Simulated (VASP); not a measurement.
# ZnCu2SnS4 (I-4) in VASP: single point with r2SCAN

Aim: the single point of ZnCu2SnS4 with r2SCAN.

All numbers are computed with VASP 6.6.1; they aren't measurements. Logs are shortened: lines on timing, memory, paths and dates and some standing lists are left out, and cuts for length are marked.

## 1. The cell of the first run

The structure is tetragonal, space group I-4 (No. 82). The conventional cell has a = 5.433 Å, b = 5.433 Å, c = 10.848 Å, α = 90.00°, β = 90.00°, γ = 90.00°. Within 3.1 Å of Cu (site symmetry -4) lie 4 S at 2.31 Å. Within 3.1 Å of Cu (site symmetry -4) lie 4 S at 2.31 Å. Zn (site symmetry -4) has 4 S at 2.35 Å within 3.1 Å. Within 3.2 Å of Sn (site symmetry -4) lie 4 S at 2.45 Å. Within 3.1 Å of S (site symmetry 1) lie 2 Cu at 2.31 Å and 1 Zn at 2.35 Å and 1 Sn at 2.45 Å.

## 2. Single point, r2SCAN

File POSCAR:

```
ZnCu2SnS4
1.0
    0.0000000000      5.4332130000      0.0000002504
    5.4332130000      0.0000000000      0.0000002504
    2.7166067500      2.7166067500     -5.4238147496
Cu Zn Sn S
2 1 1 4
Direct
    0.0000000000      0.0000000000      0.0000000000
    0.7500000000      0.2500000000      0.5000000000
    0.2500000000      0.7500000000      0.5000000000
    0.5000000000      0.5000000000      0.0000000000
    0.3712356355      0.8929503632      0.7417860734
    0.1070496368      0.1130217088      0.2582139266
    0.8869782912      0.3652635634      0.7417860734
    0.6347364366      0.6287643645      0.2582139266
```

File INCAR.step1:

```
SYSTEM = ZnCu2SnS4
ALGO = Normal ; EDIFF = 1E-4
ENCUT = 520 ; GGA = PE
ISMEAR = -1 ; LASPH = .True.
LCHARG = .False. ; LREAL = .False.
LWAVE = .True. ; NBANDS = 46
NELM = 80 ; PREC = Accurate
SIGMA = 0.1
```

File INCAR.step2:

```
SYSTEM = ZnCu2SnS4
ALGO = Normal ; EDIFF = 1E-6
ENCUT = 520 ; ISIF = 2
ISMEAR = -1 ; ISTART = 1
LASPH = .True. ; LCHARG = .False.
LMIXTAU = .True. ; LREAL = .False.
LWAVE = .False. ; METAGGA = R2SCAN
NBANDS = 46 ; NELM = 80
PREC = Accurate ; SIGMA = 0.1
```

File KPOINTS:

```
k-points
0
Gamma
  5 5 5
  0 0 0
```

Potentials or basis: VASP PAW PBE potentials, release 64 (Cu, Zn, Sn_d, S).

Run with:

```
$ cat potpaw_PBE.64/Cu/POTCAR potpaw_PBE.64/Zn/POTCAR potpaw_PBE.64/Sn_d/POTCAR potpaw_PBE.64/S/POTCAR > POTCAR
$ cp INCAR.step1 INCAR
$ mpirun -np 1 vasp_std > vasp.out
$ cp INCAR.step2 INCAR
$ mpirun -np 1 vasp_std > vasp.out
```

OUTCAR:

```text
SYSTEM = ZnCu2SnS4
   EDIFF = 1E-6
   ENCUT = 520
   ISIF = 2
   ISMEAR = -1
   ISTART = 1
   LASPH = .True.
   LREAL = .False.
   METAGGA = R2SCAN
   NELM = 80
   PREC = Accurate

 ion  position               nearest neighbor table
   1  0.000  0.000  0.000-   7 2.31   6 2.31   8 2.31   5 2.31
   2  0.750  0.250  0.500-   5 2.31   8 2.31   6 2.31   7 2.31
   3  0.250  0.750  0.500-   7 2.35   6 2.35   8 2.35   5 2.35
   4  0.500  0.500  0.000-   5 2.45   8 2.45   6 2.45   7 2.45
   5  0.371  0.893  0.742-   2 2.31   1 2.31   3 2.35   4 2.45
   6  0.107  0.113  0.258-   2 2.31   1 2.31   3 2.35   4 2.45
   7  0.887  0.365  0.742-   2 2.31   1 2.31   3 2.35   4 2.45
   8  0.635  0.629  0.258-   2 2.31   1 2.31   3 2.35   4 2.45

  LATTYP: Found a body centered tetragonal cell.
 ALAT       =     5.4332130000
 C/A-ratio  =     1.9965405369

  Lattice vectors:

 A1 = (  -2.7166067500,   2.7166062500,   5.4238150000)
 A2 = (   2.7166062500,  -2.7166067500,   5.4238150000)
 A3 = (   2.7166067500,   2.7166067500,  -5.4238147496)

Analysis of symmetry for initial positions (statically):
=====================================================================
 Subroutine PRICEL returns:
 Original cell was already a primitive cell.

 Routine SETGRP: Setting up the symmetry group for a
 body centered tetragonal supercell.

 Subroutine GETGRP returns: Found  4 space group operations
 (whereof  4 operations were pure point group operations)
 out of a pool of 16 trial point group operations.

The static configuration has the point symmetry S_4 .

Analysis of symmetry for dynamics (positions and initial velocities):
=====================================================================
 Subroutine PRICEL returns:
 Original cell was already a primitive cell.

 Routine SETGRP: Setting up the symmetry group for a
 body centered tetragonal supercell.

 Subroutine GETGRP returns: Found  4 space group operations
 (whereof  4 operations were pure point group operations)
 out of a pool of 16 trial point group operations.

The dynamic configuration has the point symmetry S_4 .

 Subroutine INISYM returns: Found  4 space group operations
 (whereof  4 operations are pure point group operations),
 and found     1 'primitive' translations

----------------------------------------------------------------------------------------

                                     Primitive cell

  volume of cell :     160.1100

  direct lattice vectors                    reciprocal lattice vectors
     0.000000000  5.433213000  0.000000250    -0.000000004  0.184053152  0.092186044
     5.433213000  0.000000000  0.000000250     0.184053152 -0.000000004  0.092186044
     2.716606750  2.716606750 -5.423814750     0.000000008  0.000000008 -0.184372070

  length of vectors
     5.433213000  5.433213000  6.646628537     0.205849045  0.205849045  0.184372070

  position of ions in fractional coordinates (direct lattice)
     0.000000000  0.000000000  0.000000000
     0.750000000  0.250000000  0.500000000
     0.250000000  0.750000000  0.500000000
     0.500000000  0.500000000  1.000000000
     0.371235635  0.892950363  0.741786073
     0.107049637  0.113021709  0.258213927
     0.886978291  0.365263563  0.741786073
     0.634736437  0.628764365  0.258213927

  ion indices of the primitive-cell ions
   primitive index   ion index
                 1           1
                 2           2
                 3           3
                 4           4
                 5           5
                 6           6
                 7           7
                 8           8

----------------------------------------------------------------------------------------

 KPOINTS: k-points

Automatic generation of k-mesh.
 Grid dimensions read from file:
 generate k-points for:    5    5    5

 Generating k-lattice:

  Cartesian coordinates                     Fractional coordinates (reciprocal lattice)
    -0.000000001  0.036810630  0.018437209     0.200000000 -0.000000000  0.000000000
     0.036810630 -0.000000001  0.018437209    -0.000000000  0.200000000  0.000000000
     0.000000002  0.000000002 -0.036874414    -0.000000000 -0.000000000  0.200000000

  Length of vectors
     0.041169809  0.041169809  0.036874414

  Shift w.r.t. Gamma in fractional coordinates (k-lattice)
     0.000000000  0.000000000  0.000000000

 Subroutine IBZKPT returns following result:
 ===========================================

 Found     21 irreducible k-points:

 Following reciprocal coordinates:
            Coordinates               Weight
  0.000000  0.000000  0.000000      1.000000
  0.200000  0.000000  0.000000      8.000000
  0.400000  0.000000  0.000000      8.000000
  0.200000  0.200000  0.000000      8.000000
  0.400000  0.200000  0.000000      8.000000
 -0.200000 -0.400000 -0.000000      8.000000
[... 13 lines left out ...]
  0.000000  0.000000  0.400000      2.000000
 -0.200000  0.000000  0.400000      4.000000
   k-points           NKPTS =     21   k-points in BZ     NKDIM =     21   number of bands    NBANDS=     46
   number of dos      NEDOS =    301   number of ions     NIONS =      8
   total plane-waves  NPLWV =  80000
   dimension x,y,z NGX =    40 NGY =   40 NGZ =   50
   dimension x,y,z NGXF=    80 NGYF=   80 NGZF=  100
   ions per type =               2   1   1   4
   NGX,Y,Z   is equivalent  to a cutoff of  12.24, 12.24, 12.51 a.u.
   NGXF,Y,Z  is equivalent  to a cutoff of  24.48, 24.48, 25.01 a.u.
 SYSTEM =  ZnCu2SnS4
   PREC   = accura    normal or accurate (medium, high low for compatibility)
   ISTART =      1    job   : 0-new  1-cont  2-samecut
   ICHARG =      0    charge: 1-file 2-atom 10-const
   ISPIN  =      1    spin polarized calculation?
   LNONCOLLINEAR =      F non collinear calculations
   LSORBIT =      F    spin-orbit coupling
   LASPH  =      T    aspherical Exc in radial PAW
   ENCUT  =  520.0 eV  38.22 Ry    6.18 a.u.  10.10 10.10 12.36*2*pi/ulx,y,z
   NELM   =     80;   NELMIN=  2; NELMDL=  0     # of ELM steps
   EDIFF  = 0.1E-05   stopping-criterion for ELM
   LREAL  =      F    real-space projection
   EDIFFG = 0.1E-04   stopping-criterion for IOM
   NSW    =      0    number of steps for IOM
   IBRION =     -1    ionic relax: 0-MD 1-quasi-New 2-CG
   NFREE  =      0    steps in history (QN), initial steepest desc. (CG)
   ISIF   =      2    stress and relaxation
   ISYM   =      2    0-nonsym 1-usesym 2-fastsym
   POTIM  = 0.5000    time-step for ionic-motion
   TEBEG  =    0.0;   TEEND  =   0.0 temperature during run
   PSTRESS=    0.0 pullay stress
   NELECT =      72.0000    total number of electrons
   NUPDOWN=      -1.0000    fix difference up-down
   EMIN   =  10.00;   EMAX   =-10.00  energy-range for DOS
   EFERMI =   0.00;   METHOD = LEGACY
   ISMEAR =    -1;   SIGMA  =   0.10  broadening in eV -4-tet -1-fermi 0-gaus
   EFERMI_NEDOS =   21; number of points for ismear=-14 and -15
   IALGO  =     38    algorithm
   IMIX   =      4    mixing-type and parameters
     AMIX     =   0.40;   BMIX     =  1.00
     AMIX_MAG =   1.60;   BMIX_MAG =  1.00
  volume/ion in A,a.u.               =      20.01       135.06
  Fermi-wavevector in a.u.,A,eV,Ry     =   1.254237  2.370164 21.403462  1.573110
  Thomas-Fermi vector in A             =   2.388051
   LORBIT       =      0    0 simple, 1 ext, 2 COOP (PROOUT), +10 PAW based schemes
   METAGGA = R2SCAN    functional components
   LHFCALC =     F    Hartree Fock is set to
   AEXX    =    0.0000 exact exchange contribution
   IVDW    =     0    specifies the selected vdW correction
   LEPSILON=     F    determine dielectric tensor
   LRPA    =     F    only Hartree local field effects (RPA)
 non-spin polarized calculation
  energy-cutoff  :      520.00
  volume of cell :      160.11
 maximum number of plane-waves:      4333
   NGX = 21   NGY = 21   NGZ = 25

 number of electron      71.9999998 magnetization

 Free energy of the ion-electron system (eV)
  ---------------------------------------------------
  ext. energy  EPLUGINS =         0.00000000
  ---------------------------------------------------
  free energy    TOTEN  =       -91.94715705 eV

  energy without entropy =      -91.94368075  energy(sigma->0) =      -91.94541890

 E-fermi :   5.1094     XC(G=0): -10.4296

 val. band max:        4.7681621568   @ k =   0.0000   0.0000   0.0000
 cond. band min:       5.2358296301   @ k =   0.0000   0.0000   0.0000
 fundamental gap:      0.4676674733
 Fermi energy:         5.1093941313

 k-point     1 :       0.0000    0.0000    0.0000
  band No.  band energies     occupation
      1     -18.3025      2.00000
      2     -18.2981      2.00000
      3     -18.2981      2.00000
      4     -18.2022      2.00000
      5     -18.1968      2.00000
      6     -10.4465      2.00000
[... 38 lines left out ...]
     45      10.3615      0.00000
     46      10.8765      0.00000

 k-point     2 :       0.2000    0.0000    0.0000
  band No.  band energies     occupation
      1     -18.3026      2.00000
      2     -18.2983      2.00000
      3     -18.2981      2.00000
      4     -18.2020      2.00000
      5     -18.1967      2.00000
      6     -10.3104      2.00000
[... 38 lines left out ...]
     45      10.5159      0.00000
     46      10.8755      0.00000

 k-point     3 :       0.4000    0.0000    0.0000
  band No.  band energies     occupation
      1     -18.3029      2.00000
      2     -18.2986      2.00000
      3     -18.2981      2.00000
      4     -18.2017      2.00000
      5     -18.1965      2.00000
      6      -9.9656      2.00000
[... 38 lines left out ...]
     45      11.0137      0.00000
     46      11.2260      0.00000

 k-point     4 :       0.2000    0.2000    0.0000
  band No.  band energies     occupation
      1     -18.3029      2.00000
      2     -18.2983      2.00000
      3     -18.2982      2.00000
      4     -18.2018      2.00000
      5     -18.1966      2.00000
      6     -10.1371      2.00000
[... 773 lines left out ...]
     45      10.9935      0.00000
     46      11.1250      0.00000

 k-point    20 :       0.0000    0.0000    0.4000
  band No.  band energies     occupation
      1     -18.3026      2.00000
      2     -18.2979      2.00000
      3     -18.2978      2.00000
      4     -18.2022      2.00000
      5     -18.1967      2.00000
      6     -10.0453      2.00000
[... 38 lines left out ...]
     45      11.4416      0.00000
     46      11.4416      0.00000

 k-point    21 :      -0.2000    0.0000    0.4000
  band No.  band energies     occupation
      1     -18.3028      2.00000
      2     -18.2981      2.00000
      3     -18.2979      2.00000
      4     -18.2020      2.00000
      5     -18.1966      2.00000
      6      -9.8700      2.00000
[... 38 lines left out ...]
     45      10.9054      0.00000
     46      11.5205      0.00000

------------------------ aborting loop because EDIFF is reached ----------------------------------------

  FORCE on cell =-STRESS in cart. coord.  units (eV):
  Direction    XX          YY          ZZ          XY          YZ          ZX
  --------------------------------------------------------------------------------------
  -------------------------------------------------------------------------------------
  Total       -0.7455109     -0.7455109     -0.7026242     -0.0000031     -0.0000000     -0.0000000
  in kB       -7.4601273     -7.4601273     -7.0309718     -0.0000310     -0.0000000     -0.0000000
  external PRESSURE =      -7.3170755 kB  Pullay stress =       0.0000000 kB

 VOLUME and BASIS-vectors are now :
 -----------------------------------------------------------------------------
  energy-cutoff  :      520.00
  volume of cell :      160.11
      direct lattice vectors                 reciprocal lattice vectors
     0.000000000  5.433213000  0.000000250    -0.000000004  0.184053152  0.092186044
     5.433213000  0.000000000  0.000000250     0.184053152 -0.000000004  0.092186044
     2.716606750  2.716606750 -5.423814750     0.000000008  0.000000008 -0.184372070

 POSITION                                       TOTAL-FORCE (eV/Angst)
 -----------------------------------------------------------------------------------
      0.00000      0.00000      0.00000        -0.000000      0.000000     -0.000000
      2.71661      5.43321     -2.71191        -0.000000      0.000000     -0.000000
      5.43321      2.71661     -2.71191        -0.000000      0.000000     -0.000000
      2.71661      2.71661      0.00000        -0.000000      0.000000     -0.000000
      6.86673      4.03214     -4.02331        -0.004709      0.021774     -0.015933
      1.31554      1.28309     -1.40050         0.021774      0.004709      0.015933
      3.99970      6.83428     -4.02331         0.004709     -0.021774     -0.015933
      4.11768      4.15012     -1.40050        -0.021774     -0.004709      0.015933
 -----------------------------------------------------------------------------------
    total drift:                               -0.000045      0.000111     -0.000243

  FREE ENERGIE OF THE ION-ELECTRON SYSTEM (eV)
  ---------------------------------------------------
  free  energy   TOTEN  =       -91.9471570480 eV

  energy  without entropy=      -91.9436807451  energy(sigma->0) =      -91.94541890
```

Wall time 16 min (1 thread of Intel Xeon 8481C, shared host); peak memory 0.4 GiB.

What came out:

* Free energy: -91.9472 eV
* Pressure: -0.7 GPa
* Largest force: 0.027 eV/Å
* Band gap on the k mesh: 0.47 eV

Forces on the atoms (eV/Å):
```
Cu   0.000  0.000  0.000
Cu   0.000  0.000  0.000
Zn   0.000  0.000  0.000
Sn   0.000  0.000  0.000
S   -0.005  0.022 -0.016
S    0.022  0.005  0.016
S    0.005 -0.022 -0.016
S   -0.022 -0.005  0.016
```

Levels at points of the mesh, in eV from the valence-band top:
```tsv
k point	band 32	band 33	band 34	band 35	band 36	band 37	band 38	band 39	band 40	band 41
(0.00, 0.00, 0.00)	-1.61	-1.44	-0.07	-0.07	0.00	0.47	2.16	3.06	3.96	3.96
```

Caveat: semilocal functionals underestimate gaps, and a narrow one can read as zero; the PAW data sets were made with another functional, which shifts forces and pressure a little; spin-orbit coupling is left out, which moves the levels of the heavy elements.
